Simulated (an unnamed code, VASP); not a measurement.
Hf: VASP beside the unnamed code

```
Hf
1.0
     0.00000    2.23965    2.23965
     2.23965    0.00000    2.23965
     2.23965    2.23965    0.00000
Hf
1
Direct
  0.00000 0.00000 0.00000
```

Alike in both runs: functional r2SCAN; k mesh 16 × 16 × 16; occupations gaussian, width 0.1 eV; no spin polarisation.

The unnamed code relaxed the structure, and its values are those at the end. VASP's run is a single point on that final structure, the one shown.

|  | VASP | unnamed code |
| --- | --- | --- |
| version | VASP 6.6.1 | unnamed code |
| potentials or method | VASP PAW PBE potentials, release 64 (Hf_pv) | scalar-relativistic, plane waves, PAW |
| plane-wave cutoff (eV) | 550 | 500 |
| valence electrons in the cell | 10 | 26 |

```tsv
	VASP	unnamed code	unnamed code less VASP
gap on the k mesh at the Fermi level (eV)	none	none	-
pressure (GPa)	-0.5	0.0	+0.52
```

VASP's potentials were made for PBE, not for r2SCAN. A gap of «none» marks a metal or a gap that the smearing closes. VASP's potentials hold 10 valence electrons a cell and the unnamed code's 26, so a difference there can come from the potentials and not from the codes.

Spin-orbit coupling is off throughout.

Cost of the runs:

|  | VASP | unnamed code |
| --- | --- | --- |
| wall time | not given | 38 s |
| run on | 1 core | 2 threads |
| processor | Intel Xeon 8259CL | AMD EPYC (Zen 3) |
| launch command | `mpirun -np 1 vasp_std > vasp.out` | `dft run input.yaml --threads 2 --pin off --max-ram 5120MiB --backend cpu --events-out ev --progress --plain --runs-dir out` |

Each time is that of a single run on a host shared with other jobs, which can slow it. The unnamed code's time covers its whole relaxation, of 4 steps. The unnamed code was a development build.
